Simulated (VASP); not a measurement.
# Sr2ReNiC6 (I4/m) in VASP: notebook

The runs below take Sr2ReNiC6 through single point, with r2SCAN.

All numbers are computed with VASP 6.6.1; they aren't measurements. Logs are shortened: lines on timing, memory, paths and dates and some standing lists are left out, and cuts for length are marked.

## Step 1: The cell of the first run

The structure is tetragonal, space group I4/m (No. 87). The conventional cell has a = 5.568 Å, b = 5.568 Å, c = 7.950 Å, α = 90.00°, β = 90.00°, γ = 90.00°. Within 2.6 Å of Re (site symmetry 4/m) lie 6 C at 1.93 Å. Ni (site symmetry 4/m) has 6 C at 2.04 Å within 2.7 Å. C (site symmetry m) has 1 Re at 1.93 Å and 1 Ni at 2.04 Å and 4 Sr at 2.64 to 2.96 Å and 8 C at 2.73 to 2.88 Å within 3.0 Å. Within 2.6 Å of C (site symmetry 4) lie 1 Re at 1.93 Å and 1 Ni at 2.04 Å. Within 3.5 Å of Sr (site symmetry -4) lie 12 C at 2.64 to 2.96 Å and 4 Re at 3.42 Å and 4 Ni at 3.42 Å.

## Step 2: Single point, r2SCAN

POSCAR reads:

```
Sr2ReNiC6
1.0
    0.0000000000      5.5677110000      0.0000000000
    5.5677110000      0.0000000000      0.0000000000
    2.7838560000      2.7838560000     -3.9750220000
Re Ni C Sr
1 1 6 2
Direct
    0.5000000000      0.5000000000      0.0000000000
    0.0000000000      0.0000000000      0.0000000000
    0.2277000000      0.2861000000      0.0000000000
    0.2861000000      0.7723000000      0.0000000000
    0.7723000000      0.7139000000      0.0000000000
    0.7139000000      0.2277000000      0.0000000000
    0.2571000000      0.2571000000      0.4858000000
    0.7429000000      0.7429000000      0.5142000000
    0.7500000000      0.2500000000      0.5000000000
    0.2500000000      0.7500000000      0.5000000000
```

INCAR.step1 reads:

```
SYSTEM = Sr2ReNiC6
PREC = Accurate
ENCUT = 520
ISMEAR = 1
SIGMA = 0.258
LREAL = .FALSE.
LASPH = .TRUE.
NELM = 80
NBANDS = 42
GGA = PE
ALGO = Normal
EDIFF = 1E-4
LWAVE = .TRUE.
LCHARG = .FALSE.
```

INCAR.step2 reads:

```
SYSTEM = Sr2ReNiC6
PREC = Accurate
ENCUT = 520
EDIFF = 1E-6
ISMEAR = 1
SIGMA = 0.258
LREAL = .FALSE.
LASPH = .TRUE.
NELM = 80
ALGO = Normal
ISIF = 2
LWAVE = .FALSE.
LCHARG = .FALSE.
METAGGA = R2SCAN
LMIXTAU = .TRUE.
NBANDS = 42
ISTART = 1
```

KPOINTS reads:

```
Automatic mesh
0
G
  5 5 5
  0 0 0
```

Potentials or basis: VASP PAW PBE potentials, release 64 (Re, Ni, C, Sr_sv).

Started as:

```
> cat potpaw_PBE.64/Re/POTCAR potpaw_PBE.64/Ni/POTCAR potpaw_PBE.64/C/POTCAR potpaw_PBE.64/Sr_sv/POTCAR > POTCAR
> cp INCAR.step1 INCAR
> mpirun -np 1 vasp_std > vasp.out
> cp INCAR.step2 INCAR
> mpirun -np 1 vasp_std > vasp.out
```

OUTCAR:

```text
SYSTEM = Sr2ReNiC6
   PREC = Accurate
   ENCUT = 520
   EDIFF = 1E-6
   ISMEAR = 1
   LREAL = .FALSE.
   LASPH = .TRUE.
   NELM = 80
   ISIF = 2
   METAGGA = R2SCAN
   ISTART = 1

 ion  position               nearest neighbor table
   1  0.500  0.500  0.000-   3 1.93   4 1.93   5 1.93   6 1.93   7 1.93   8 1.93  10 3.42   9 3.42
                            10 3.42   9 3.42   9 3.42  10 3.42   9 3.42  10 3.42
   2  0.000  0.000  0.000-   3 2.04   4 2.04   5 2.04   6 2.04   8 2.04   7 2.04   9 3.42  10 3.42
                             9 3.42  10 3.42   9 3.42  10 3.42  10 3.42   9 3.42
   3  0.228  0.286  0.000-   1 1.93   2 2.04   9 2.64  10 2.64  10 2.96   9 2.96
   4  0.286  0.772  0.000-   1 1.93   2 2.04   9 2.64  10 2.64   9 2.96  10 2.96
   5  0.772  0.714  0.000-   1 1.93   2 2.04  10 2.64   9 2.64   9 2.96  10 2.96
   6  0.714  0.228  0.000-   1 1.93   2 2.04  10 2.64   9 2.64  10 2.96   9 2.96
   7  0.257  0.257  0.486-   1 1.93   2 2.04  10 2.78   9 2.78   9 2.78  10 2.78
   8  0.743  0.743  0.514-   1 1.93   2 2.04  10 2.78   9 2.78  10 2.78   9 2.78
   9  0.750  0.250  0.500-   4 2.64   3 2.64   5 2.64   6 2.64   7 2.78   8 2.78   8 2.78   7 2.78
                             4 2.96   5 2.96   3 2.96   6 2.96   2 3.42   1 3.42   2 3.42   1 3.42
  10  0.250  0.750  0.500-   6 2.64   5 2.64   3 2.64   4 2.64   7 2.78   8 2.78   8 2.78   7 2.78
                             6 2.96   3 2.96   5 2.96   4 2.96   2 3.42   1 3.42   2 3.42   1 3.42

  LATTYP: Found a body centered tetragonal cell.
 ALAT       =     5.5677110000
 C/A-ratio  =     1.4278837389

  Lattice vectors:

 A1 = (  -2.7838560000,   2.7838550000,   3.9750220000)
 A2 = (   2.7838550000,  -2.7838560000,   3.9750220000)
 A3 = (   2.7838560000,   2.7838560000,  -3.9750220000)

Analysis of symmetry for initial positions (statically):
=====================================================================
 Subroutine PRICEL returns:
 Original cell was already a primitive cell.

 Routine SETGRP: Setting up the symmetry group for a
 body centered tetragonal supercell.

 Subroutine GETGRP returns: Found  8 space group operations
 (whereof  8 operations were pure point group operations)
 out of a pool of 16 trial point group operations.

The static configuration has the point symmetry C_4h.

Analysis of symmetry for dynamics (positions and initial velocities):
=====================================================================
 Subroutine PRICEL returns:
 Original cell was already a primitive cell.

 Routine SETGRP: Setting up the symmetry group for a
 body centered tetragonal supercell.

 Subroutine GETGRP returns: Found  8 space group operations
 (whereof  8 operations were pure point group operations)
 out of a pool of 16 trial point group operations.

The dynamic configuration has the point symmetry C_4h.

 Subroutine INISYM returns: Found  8 space group operations
 (whereof  8 operations are pure point group operations),
 and found     1 'primitive' translations

----------------------------------------------------------------------------------------

                                     Primitive cell

  volume of cell :     123.2233

  direct lattice vectors                    reciprocal lattice vectors
     0.000000000  5.567711000  0.000000000     0.000000000  0.179607023  0.125785490
     5.567711000  0.000000000  0.000000000     0.179607023  0.000000000  0.125785490
     2.783856000  2.783856000 -3.975022000     0.000000000  0.000000000 -0.251570935

  length of vectors
     5.567711000  5.567711000  5.594685725     0.219273054  0.219273054  0.251570935

  position of ions in fractional coordinates (direct lattice)
     0.500000000  0.500000000  0.000000000
     0.000000000  0.000000000  0.000000000
     0.227700000  0.286100000  0.000000000
     0.286100000  0.772300000  0.000000000
     0.772300000  0.713900000  0.000000000
     0.713900000  0.227700000  0.000000000
     0.257100000  0.257100000  0.485800000
     0.742900000  0.742900000  0.514200000
     0.750000000  0.250000000  0.500000000
     0.250000000  0.750000000  0.500000000

  ion indices of the primitive-cell ions
   primitive index   ion index
                 1           1
                 2           2
                 3           3
                 4           4
                 5           5
                 6           6
                 7           7
                 8           8
                 9           9
                10          10

----------------------------------------------------------------------------------------

 KPOINTS: Automatic mesh

Automatic generation of k-mesh.
 Grid dimensions read from file:
 generate k-points for:    5    5    5

 Generating k-lattice:

  Cartesian coordinates                     Fractional coordinates (reciprocal lattice)
     0.000000000  0.035921405  0.025157098     0.200000000  0.000000000  0.000000000
     0.035921405  0.000000000  0.025157098     0.000000000  0.200000000  0.000000000
     0.000000000  0.000000000 -0.050314187     0.000000000  0.000000000  0.200000000

  Length of vectors
     0.043854611  0.043854611  0.050314187

  Shift w.r.t. Gamma in fractional coordinates (k-lattice)
     0.000000000  0.000000000  0.000000000

 Subroutine IBZKPT returns following result:
 ===========================================

 Found     21 irreducible k-points:

 Following reciprocal coordinates:
            Coordinates               Weight
  0.000000  0.000000  0.000000      1.000000
  0.200000  0.000000  0.000000      8.000000
  0.400000  0.000000  0.000000      8.000000
  0.200000  0.200000  0.000000      8.000000
  0.400000  0.200000  0.000000      8.000000
 -0.200000 -0.400000 -0.000000      8.000000
[... 13 lines left out ...]
  0.000000  0.000000  0.400000      2.000000
 -0.200000  0.000000  0.400000      4.000000
   k-points           NKPTS =     21   k-points in BZ     NKDIM =     21   number of bands    NBANDS=     42
   number of dos      NEDOS =    301   number of ions     NIONS =     10
   total plane-waves  NPLWV =  74088
   dimension x,y,z NGX =    42 NGY =   42 NGZ =   42
   dimension x,y,z NGXF=    84 NGYF=   84 NGZF=   84
   ions per type =               1   1   6   2
   NGX,Y,Z   is equivalent  to a cutoff of  12.54, 12.54, 12.48 a.u.
   NGXF,Y,Z  is equivalent  to a cutoff of  25.08, 25.08, 24.96 a.u.
 SYSTEM =  Sr2ReNiC6
   PREC   = accura    normal or accurate (medium, high low for compatibility)
   ISTART =      1    job   : 0-new  1-cont  2-samecut
   ICHARG =      0    charge: 1-file 2-atom 10-const
   ISPIN  =      1    spin polarized calculation?
   LNONCOLLINEAR =      F non collinear calculations
   LSORBIT =      F    spin-orbit coupling
   LASPH  =      T    aspherical Exc in radial PAW
   ENCUT  =  520.0 eV  38.22 Ry    6.18 a.u.  10.35 10.35 10.40*2*pi/ulx,y,z
   NELM   =     80;   NELMIN=  2; NELMDL=  0     # of ELM steps
   EDIFF  = 0.1E-05   stopping-criterion for ELM
   LREAL  =      F    real-space projection
[... 7 lines left out ...]
   TEBEG  =    0.0;   TEEND  =   0.0 temperature during run
   PSTRESS=    0.0 pullay stress
   NELECT =      61.0000    total number of electrons
   NUPDOWN=      -1.0000    fix difference up-down
   EMIN   =  10.00;   EMAX   =-10.00  energy-range for DOS
   EFERMI =   0.00;   METHOD = LEGACY
   ISMEAR =     1;   SIGMA  =   0.26  broadening in eV -4-tet -1-fermi 0-gaus
   EFERMI_NEDOS =   21; number of points for ismear=-14 and -15
   IALGO  =     38    algorithm
   IMIX   =      4    mixing-type and parameters
     AMIX     =   0.40;   BMIX     =  1.00
     AMIX_MAG =   1.60;   BMIX_MAG =  1.00
  volume/ion in A,a.u.               =      12.32        83.16
  Fermi-wavevector in a.u.,A,eV,Ry     =   1.295052  2.447293 22.819136  1.677159
  Thomas-Fermi vector in A             =   2.426596
   LORBIT       =      0    0 simple, 1 ext, 2 COOP (PROOUT), +10 PAW based schemes
   METAGGA = R2SCAN    functional components
   LHFCALC =     F    Hartree Fock is set to
   AEXX    =    0.0000 exact exchange contribution
   IVDW    =     0    specifies the selected vdW correction
   LEPSILON=     F    determine dielectric tensor
   LRPA    =     F    only Hartree local field effects (RPA)
 non-spin polarized calculation
 Methfessel and Paxton  Order N= 1 SIGMA  =   0.26
  energy-cutoff  :      520.00
  volume of cell :      123.22
 maximum number of plane-waves:      3338
 NGX is ok and might be reduce to    42

 number of electron      61.0000001 magnetization

 Free energy of the ion-electron system (eV)
  ---------------------------------------------------
  ext. energy  EPLUGINS =         0.00000000
  ---------------------------------------------------
  free energy    TOTEN  =      -139.80754313 eV

  energy without entropy =     -139.77500397  energy(sigma->0) =     -139.79669674

 E-fermi :   5.3722     XC(G=0): -12.2173

 val. band max:        5.3713695139   @ k =   0.4000   0.4000   0.0000
 cond. band min:       5.3774384410   @ k =   0.0000   0.0000   0.4000
 fundamental gap:      0.0060689271
 Fermi energy:         5.3721946818

 k-point     1 :       0.0000    0.0000    0.0000
  band No.  band energies     occupation
      1     -29.6785      2.00000
      2     -29.6198      2.00000
      3     -11.5119      2.00000
      4     -11.4639      2.00000
      5     -11.4639      2.00000
      6     -11.1997      2.00000
[... 34 lines left out ...]
     41      10.3925     -0.00000
     42      11.2323      0.00000

 k-point     2 :       0.2000    0.0000    0.0000
  band No.  band energies     occupation
      1     -29.6724      2.00000
      2     -29.6251      2.00000
      3     -11.5052      2.00000
      4     -11.4632      2.00000
      5     -11.4467      2.00000
      6     -11.3305      2.00000
[... 34 lines left out ...]
     41      10.9270      0.00000
     42      11.6073      0.00000

 k-point     3 :       0.4000    0.0000    0.0000
  band No.  band energies     occupation
      1     -29.6572      2.00000
      2     -29.6392      2.00000
      3     -11.5498      2.00000
      4     -11.4733      2.00000
      5     -11.4197      2.00000
      6     -11.3943      2.00000
[... 34 lines left out ...]
     41      11.8939      0.00000
     42      12.2610      0.00000

 k-point     4 :       0.2000    0.2000    0.0000
  band No.  band energies     occupation
      1     -29.6641      2.00000
      2     -29.6326      2.00000
      3     -11.5925      2.00000
      4     -11.5093      2.00000
      5     -11.4202      2.00000
      6     -11.3747      2.00000
[... 709 lines left out ...]
     41      12.6125      0.00000
     42      12.7931      0.00000

 k-point    20 :       0.0000    0.0000    0.4000
  band No.  band energies     occupation
      1     -29.6596      2.00000
      2     -29.6362      2.00000
      3     -11.9009      2.00000
      4     -11.5863      2.00000
      5     -11.5863      2.00000
      6     -11.1407      2.00000
[... 34 lines left out ...]
     41      12.0743      0.00000
     42      12.1705      0.00000

 k-point    21 :      -0.2000    0.0000    0.4000
  band No.  band energies     occupation
      1     -29.6540      2.00000
      2     -29.6416      2.00000
      3     -11.9071      2.00000
      4     -11.6115      2.00000
      5     -11.5632      2.00000
      6     -11.1884      2.00000
[... 34 lines left out ...]
     41      12.4093      0.00000
     42      12.7343      0.00000

------------------------ aborting loop because EDIFF is reached ----------------------------------------

  FORCE on cell =-STRESS in cart. coord.  units (eV):
  Direction    XX          YY          ZZ          XY          YZ          ZX
  --------------------------------------------------------------------------------------
  -------------------------------------------------------------------------------------
  Total       11.5531031     11.5531031     12.4080172     -0.0000015     -0.0000016     -0.0000016
  in kB      150.2160457    150.2160457    161.3318315     -0.0000199     -0.0000203     -0.0000203
  external PRESSURE =     153.9213076 kB  Pullay stress =       0.0000000 kB

 VOLUME and BASIS-vectors are now :
 -----------------------------------------------------------------------------
  energy-cutoff  :      520.00
  volume of cell :      123.22
      direct lattice vectors                 reciprocal lattice vectors
     0.000000000  5.567711000  0.000000000     0.000000000  0.179607023  0.125785490
     5.567711000  0.000000000  0.000000000     0.179607023  0.000000000  0.125785490
     2.783856000  2.783856000 -3.975022000     0.000000000  0.000000000 -0.251570935

 POSITION                                       TOTAL-FORCE (eV/Angst)
 -----------------------------------------------------------------------------------
      2.78386      2.78386      0.00000         0.000000      0.000000      0.000000
      0.00000      0.00000      0.00000         0.000000      0.000000      0.000000
      1.59292      1.26777      0.00000        -2.440391     -2.002089     -0.000000
      4.29994      1.59292      0.00000         2.002089     -2.440391      0.000000
      3.97479      4.29994      0.00000         2.440391      2.002089      0.000000
      1.26777      3.97479      0.00000        -2.002089      2.440391     -0.000000
      2.78386      2.78386     -1.93107         0.000000      0.000000     -3.140031
      5.56771      5.56771     -2.04396        -0.000000     -0.000000      3.140031
      2.78386      5.56771     -1.98751        -0.000000      0.000000      0.000000
      5.56771      2.78386     -1.98751         0.000000     -0.000000      0.000000
 -----------------------------------------------------------------------------------
    total drift:                                0.000000      0.000000      0.000000

  FREE ENERGIE OF THE ION-ELECTRON SYSTEM (eV)
  ---------------------------------------------------
  free  energy   TOTEN  =      -139.8075431251 eV

  energy  without entropy=     -139.7750039725  energy(sigma->0) =     -139.79669674
```

It took 7.4 min on 1 thread of Intel Xeon Platinum 8488C (Sapphire Rapids), shared host; peak memory 0.35 GiB.

What came out:

- Free energy: -139.8075 eV
- Pressure: 15.4 GPa
- Largest force: 3.157 eV/Å
- Band gap on the k mesh: zero (an odd number of electrons rules out a gap without spin polarisation)

Forces on the atoms (eV/Å):
```
Re   0.000  0.000  0.000
Ni   0.000  0.000  0.000
C   -2.440 -2.002  0.000
C    2.002 -2.440  0.000
C    2.440  2.002  0.000
C   -2.002  2.440  0.000
C    0.000  0.000 -3.140
C    0.000  0.000  3.140
Sr   0.000  0.000  0.000
Sr   0.000  0.000  0.000
```

Stress tensor (GPa, compression positive):
```
15.02  0.00  0.00
 0.00 15.02  0.00
 0.00  0.00 16.13
```

Caveat: the cell stands under pressure; the PAW data sets were made with another functional, which shifts forces and pressure a little; spin-orbit coupling is left out, which moves the levels of the heavy elements; an odd number of electrons without spin polarisation forces a metal; a magnetic or distorted state may lie lower.

(Part 1 of 2 ends here.)
